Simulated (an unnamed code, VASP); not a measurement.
# LaB2Ir3 in VASP and in the unnamed code

```
CELL_PARAMETERS angstrom
5.54300 0.00000 0.00000
-2.77150 4.80038 0.00000
0.00000 0.00000 3.11600
ATOMIC_POSITIONS crystal
La 0.00000 0.00000 0.00000
B 0.33333 0.66667 0.00000
B 0.66667 0.33333 0.00000
Ir 0.50000 0.00000 0.50000
Ir 0.50000 0.50000 0.50000
Ir 0.00000 0.50000 0.50000
```

Alike in both runs: task single point; functional BLYP; k mesh 6 × 6 × 8; occupations fermi-dirac, width 0.1 eV; no spin polarisation.

|  | VASP | unnamed code |
| --- | --- | --- |
| version | VASP 6.6.1 | unnamed code |
| potentials or method | VASP PAW PBE potentials, release 64 (La, B, Ir), cutoff 500 eV | plane waves, PAW |
| valence electrons in the cell | 44 | 68 |

|  | VASP | unnamed code | unnamed code less VASP |
| --- | --- | --- | --- |
| pressure (GPa) | 16.7 | 15.3 | -1.47 |
| traceless stress, the component that is largest in VASP (GPa) | 0.20 | 0.18 | -0.021 |

VASP's potentials were made for PBE, not for BLYP. VASP's potentials hold 44 valence electrons a cell and the unnamed code's 68, so a difference there can come from the potentials and not from the codes.

Neither program's run includes spin-orbit coupling.
